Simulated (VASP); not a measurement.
# MoS2 in VASP: single point with PBEsol

Aim: the single point of MoS2 with PBEsol.

Program: VASP 6.6.1. These are calculated values, not measurements. Logs are shortened: lines on timing, memory, paths and dates and some standing lists are left out, and cuts for length are marked.

## (1) The cell of the first run

The cell holds a slab with vacuum, 3 atoms: a = 3.169 Å, b = 3.169 Å, c = 18.130 Å, α = 90.00°, β = 90.00°, γ = 120.00°.

## (2) Single point, PBEsol

INCAR

```
PREC     = Accurate       # precision mode
ENCUT    = 400            # plane-wave cutoff, eV
EDIFF    = 1E-6           # SCF threshold, eV
ISMEAR   = -1             # smearing method
SIGMA    = 0.02           # smearing width, eV
LREAL    = F              # projectors in reciprocal space
LASPH    = T              # aspherical terms in the spheres
NELM     = 120            # most SCF steps
ALGO     = Normal         # electronic algorithm
ISIF     = 2              # what is computed and relaxed
LWAVE    = F              # write WAVECAR
LCHARG   = F              # write CHGCAR
GGA      = PS             # functional
NBANDS   = 20             # bands
GGA_COMPAT= F            
NELMDL   = -8
```

KPOINTS

```
Automatic mesh
0
Gamma
  12 12 1
```

POSCAR

```
MoS2
1.0
    3.1690000000      0.0000000000      0.0000000000
   -1.5845000000      2.7444345046      0.0000000000
    0.0000000000      0.0000000000     18.1302960000
Mo S
1 2
Direct
    0.6666666700      0.3333333300      0.4994484370
    0.3333333300      0.6666666700      0.5863277700
    0.3333333300      0.6666666700      0.4136722300
```

Potentials or basis: VASP PAW PBE potentials, release 64 (Mo_sv, S).

Command:

```sh
> cat potpaw_PBE.64/Mo_sv/POTCAR potpaw_PBE.64/S/POTCAR > POTCAR
> mpirun -np 1 vasp_std > vasp.out
```

OUTCAR:

```text
PREC = Accurate
   ENCUT = 400
   EDIFF = 1E-6
   ISMEAR = -1
   LREAL = F
   LASPH = T
   NELM = 120
   ISIF = 2
   GGA = PS
   NELMDL = -8

 ion  position               nearest neighbor table
   1  0.667  0.333  0.499-   3 2.40   3 2.40   3 2.40   2 2.41   2 2.41   2 2.41
   2  0.333  0.667  0.586-   1 2.41   1 2.41   1 2.41
   3  0.333  0.667  0.414-   1 2.40   1 2.40   1 2.40

  LATTYP: Found a hexagonal cell.
 ALAT       =     3.1690000000
 C/A-ratio  =     5.7211410540

  Lattice vectors:

 A1 = (   3.1690000000,   0.0000000000,   0.0000000000)
 A2 = (  -1.5845000000,   2.7444345046,   0.0000000000)
 A3 = (   0.0000000000,   0.0000000000,  18.1302960000)

Analysis of symmetry for initial positions (statically):
=====================================================================
 Subroutine PRICEL returns:
 Original cell was already a primitive cell.

 Routine SETGRP: Setting up the symmetry group for a
 hexagonal supercell.

 Subroutine GETGRP returns: Found  6 space group operations
 (whereof  6 operations were pure point group operations)
 out of a pool of 24 trial point group operations.

The static configuration has the point symmetry C_3v.

Analysis of symmetry for dynamics (positions and initial velocities):
=====================================================================
 Subroutine PRICEL returns:
 Original cell was already a primitive cell.

 Routine SETGRP: Setting up the symmetry group for a
 hexagonal supercell.

 Subroutine GETGRP returns: Found  6 space group operations
 (whereof  6 operations were pure point group operations)
 out of a pool of 24 trial point group operations.

The dynamic configuration has the point symmetry C_3v.

 Subroutine INISYM returns: Found  6 space group operations
 (whereof  6 operations are pure point group operations),
 and found     1 'primitive' translations

----------------------------------------------------------------------------------------

                                     Primitive cell

  volume of cell :     157.6812

  direct lattice vectors                    reciprocal lattice vectors
     3.169000000  0.000000000  0.000000000     0.315556958  0.182186895  0.000000000
    -1.584500000  2.744434505  0.000000000     0.000000000  0.364373789  0.000000000
     0.000000000  0.000000000 18.130296000     0.000000000  0.000000000  0.055156298

  length of vectors
     3.169000000  3.169000000 18.130296000     0.364373789  0.364373789  0.055156298

  position of ions in fractional coordinates (direct lattice)
     0.666666670  0.333333330  0.499448437
     0.333333330  0.666666670  0.586327770
     0.333333330  0.666666670  0.413672230

  ion indices of the primitive-cell ions
   primitive index   ion index
                 1           1
                 2           2
                 3           3

----------------------------------------------------------------------------------------

 KPOINTS: Automatic mesh

Automatic generation of k-mesh.
 Grid dimensions read from file:
 generate k-points for:   12   12    1

 Generating k-lattice:

  Cartesian coordinates                     Fractional coordinates (reciprocal lattice)
     0.026296413  0.015182241  0.000000000     0.083333333  0.000000000  0.000000000
     0.000000000  0.030364482  0.000000000     0.000000000  0.083333333  0.000000000
     0.000000000  0.000000000  0.055156298     0.000000000  0.000000000  1.000000000

  Length of vectors
     0.030364482  0.030364482  0.055156298

  Shift w.r.t. Gamma in fractional coordinates (k-lattice)
     0.000000000  0.000000000  0.000000000

 Subroutine IBZKPT returns following result:
 ===========================================

 Found     19 irreducible k-points:

 Following reciprocal coordinates:
            Coordinates               Weight
  0.000000  0.000000  0.000000      1.000000
  0.083333  0.000000  0.000000      6.000000
  0.166667  0.000000  0.000000      6.000000
  0.250000  0.000000  0.000000      6.000000
  0.333333  0.000000  0.000000      6.000000
  0.416667  0.000000  0.000000      6.000000
[... 11 lines left out ...]
  0.333333  0.250000  0.000000     12.000000
  0.333333  0.333333  0.000000      2.000000
   k-points           NKPTS =     19   k-points in BZ     NKDIM =     19   number of bands    NBANDS=     20
   number of dos      NEDOS =    301   number of ions     NIONS =      3
   total plane-waves  NPLWV =  69120
   dimension x,y,z NGX =    24 NGY =   24 NGZ =  120
   dimension x,y,z NGXF=    48 NGYF=   48 NGZF=  240
   ions per type =               1   2
   NGX,Y,Z   is equivalent  to a cutoff of  12.59, 12.59, 11.00 a.u.
   NGXF,Y,Z  is equivalent  to a cutoff of  25.18, 25.18, 22.01 a.u.
 SYSTEM =  unknown system
   PREC   = accura    normal or accurate (medium, high low for compatibility)
   ISTART =      0    job   : 0-new  1-cont  2-samecut
   ICHARG =      2    charge: 1-file 2-atom 10-const
   ISPIN  =      1    spin polarized calculation?
   LNONCOLLINEAR =      F non collinear calculations
   LSORBIT =      F    spin-orbit coupling
   LASPH  =      T    aspherical Exc in radial PAW
   ENCUT  =  400.0 eV  29.40 Ry    5.42 a.u.   5.17  5.17 29.57*2*pi/ulx,y,z
   NELM   =    120;   NELMIN=  2; NELMDL= -8     # of ELM steps
   EDIFF  = 0.1E-05   stopping-criterion for ELM
   LREAL  =      F    real-space projection
   EDIFFG = 0.1E-04   stopping-criterion for IOM
   NSW    =      0    number of steps for IOM
   IBRION =     -1    ionic relax: 0-MD 1-quasi-New 2-CG
   NFREE  =      0    steps in history (QN), initial steepest desc. (CG)
   ISIF   =      2    stress and relaxation
   ISYM   =      2    0-nonsym 1-usesym 2-fastsym
   POTIM  = 0.5000    time-step for ionic-motion
   TEBEG  =    0.0;   TEEND  =   0.0 temperature during run
   PSTRESS=    0.0 pullay stress
   NELECT =      26.0000    total number of electrons
   NUPDOWN=      -1.0000    fix difference up-down
   EMIN   =  10.00;   EMAX   =-10.00  energy-range for DOS
   EFERMI =   0.00;   METHOD = LEGACY
   ISMEAR =    -1;   SIGMA  =   0.02  broadening in eV -4-tet -1-fermi 0-gaus
   EFERMI_NEDOS =   21; number of points for ismear=-14 and -15
   IALGO  =     38    algorithm
   IMIX   =      4    mixing-type and parameters
     AMIX     =   0.40;   BMIX     =  1.00
     AMIX_MAG =   1.60;   BMIX_MAG =  1.00
  volume/ion in A,a.u.               =      52.56       354.70
  Fermi-wavevector in a.u.,A,eV,Ry     =   0.897717  1.696438 10.964870  0.805895
  Thomas-Fermi vector in A             =   2.020336
   LORBIT       =      0    0 simple, 1 ext, 2 COOP (PROOUT), +10 PAW based schemes
   GGA     = PS    functional components
   LHFCALC =     F    Hartree Fock is set to
   AEXX    =    0.0000 exact exchange contribution
   IVDW    =     0    specifies the selected vdW correction
   LEPSILON=     F    determine dielectric tensor
   LRPA    =     F    only Hartree local field effects (RPA)
 non-spin polarized calculation
  energy-cutoff  :      400.00
  volume of cell :      157.68
 maximum number of plane-waves:      2893
 NGX is ok and might be reduce to    24

 number of electron      26.0000000 magnetization

 Free energy of the ion-electron system (eV)
  ---------------------------------------------------
  ext. energy  EPLUGINS =         0.00000000
  ---------------------------------------------------
  free energy    TOTEN  =       -23.40936864 eV

  energy without entropy =      -23.40936864  energy(sigma->0) =      -23.40936864

 E-fermi :  -1.0897     XC(G=0):  -4.2475

 val. band max:       -1.6381955377   @ k =   0.3333   0.3333   0.0000
 cond. band min:       0.0942689719   @ k =   0.3333   0.3333   0.0000
 fundamental gap:      1.7324645096
 Fermi energy:        -1.0897353848

 k-point     1 :       0.0000    0.0000    0.0000
  band No.  band energies     occupation
      1     -62.3693      2.00000
      2     -36.5591      2.00000
      3     -36.3280      2.00000
      4     -36.3280      2.00000
      5     -15.7323      2.00000
      6     -14.4149      2.00000
[... 12 lines left out ...]
     19       4.1224      0.00000
     20       4.5755      0.00000

 k-point     2 :       0.0833    0.0000    0.0000
  band No.  band energies     occupation
      1     -62.3666      2.00000
      2     -36.5540      2.00000
      3     -36.3550      2.00000
      4     -36.3341      2.00000
      5     -15.6270      2.00000
      6     -14.3711      2.00000
[... 12 lines left out ...]
     19       4.2587      0.00000
     20       4.9512      0.00000

 k-point     3 :       0.1667    0.0000    0.0000
  band No.  band energies     occupation
      1     -62.3593      2.00000
      2     -36.5395      2.00000
      3     -36.4282      2.00000
      4     -36.3508      2.00000
      5     -15.3271      2.00000
      6     -14.2466      2.00000
[... 12 lines left out ...]
     19       4.6542      0.00000
     20       5.5025      0.00000

 k-point     4 :       0.2500    0.0000    0.0000
  band No.  band energies     occupation
      1     -62.3492      2.00000
      2     -36.5272      2.00000
      3     -36.5197      2.00000
      4     -36.3737      2.00000
      5     -14.8824      2.00000
      6     -14.0633      2.00000
[... 12 lines left out ...]
     19       5.2649      0.00000
     20       6.0788      0.00000

 k-point     5 :       0.3333    0.0000    0.0000
  band No.  band energies     occupation
      1     -62.3392      2.00000
      2     -36.6245      2.00000
      3     -36.4999      2.00000
      4     -36.3964      2.00000
      5     -14.3819      2.00000
      6     -13.8611      2.00000
[... 12 lines left out ...]
     19       5.9146      0.00000
     20       6.2404      0.00000
[... 238 lines left out ...]
      6     -13.5542      2.00000
[... 12 lines left out ...]
     19       7.4971      0.00000
     20       7.5783      0.00000

 k-point    17 :       0.2500    0.2500    0.0000
  band No.  band energies     occupation
      1     -62.3291      2.00000
      2     -36.6482      2.00000
      3     -36.4937      2.00000
      4     -36.4801      2.00000
      5     -13.8255      2.00000
      6     -13.6107      2.00000
[... 12 lines left out ...]
     19       6.7543      0.00000
     20       7.0997      0.00000

 k-point    18 :       0.3333    0.2500    0.0000
  band No.  band energies     occupation
      1     -62.3254      2.00000
      2     -36.6530      2.00000
      3     -36.5329      2.00000
      4     -36.4728      2.00000
      5     -13.6012      2.00000
      6     -13.5055      2.00000
[... 12 lines left out ...]
     19       6.5874      0.00000
     20       7.7065      0.00000

 k-point    19 :       0.3333    0.3333    0.0000
  band No.  band energies     occupation
      1     -62.3241      2.00000
      2     -36.6234      2.00000
      3     -36.5787      2.00000
      4     -36.4701      2.00000
      5     -13.5226      2.00000
      6     -13.4594      2.00000
[... 12 lines left out ...]
     19       5.9548      0.00000
     20       8.0029      0.00000

------------------------ aborting loop because EDIFF is reached ----------------------------------------

  FORCE on cell =-STRESS in cart. coord.  units (eV):
  Direction    XX          YY          ZZ          XY          YZ          ZX
  --------------------------------------------------------------------------------------
  -------------------------------------------------------------------------------------
  Total       -1.2400874     -1.2400874     -1.0733839     -0.0000000      0.0000000      0.0000000
  in kB      -12.6003579    -12.6003579    -10.9065067     -0.0000000      0.0000000      0.0000000
  external PRESSURE =     -12.0357408 kB  Pullay stress =       0.0000000 kB

 VOLUME and BASIS-vectors are now :
 -----------------------------------------------------------------------------
  energy-cutoff  :      400.00
  volume of cell :      157.68
      direct lattice vectors                 reciprocal lattice vectors
     3.169000000  0.000000000  0.000000000     0.315556958  0.182186895  0.000000000
    -1.584500000  2.744434505  0.000000000     0.000000000  0.364373789  0.000000000
     0.000000000  0.000000000 18.130296000     0.000000000  0.000000000  0.055156298

 POSITION                                       TOTAL-FORCE (eV/Angst)
 -----------------------------------------------------------------------------------
      1.58450      0.91481      9.05515         0.000000     -0.000000      0.298065
     -0.00000      1.82962     10.63030        -0.000000      0.000000     -0.455044
     -0.00000      1.82962      7.50000         0.000000      0.000000      0.156979
 -----------------------------------------------------------------------------------
    total drift:                               -0.000013      0.000008      0.000287

  FREE ENERGIE OF THE ION-ELECTRON SYSTEM (eV)
  ---------------------------------------------------
  free  energy   TOTEN  =       -23.4093686394 eV

  energy  without entropy=      -23.4093686394  energy(sigma->0) =      -23.40936864
```

Wall time 81 s (1 thread of Intel Xeon 8481C, shared host); peak memory 0.24 GiB.

Results:

| Quantity | Value |
| --- | --- |
| Free energy | -23.4094 eV |
| Largest force | 0.455 eV/Å |
| Band gap on the k mesh | 1.73 eV |

Forces in eV/Å, atoms in the order of the input:
```
Mo   0.000  0.000  0.298
S    0.000  0.000 -0.455
S    0.000  0.000  0.157
```

Caveat: there is no dipole correction, which matters where the two faces differ; the PAW data sets were made with another functional, which shifts forces and pressure a little.
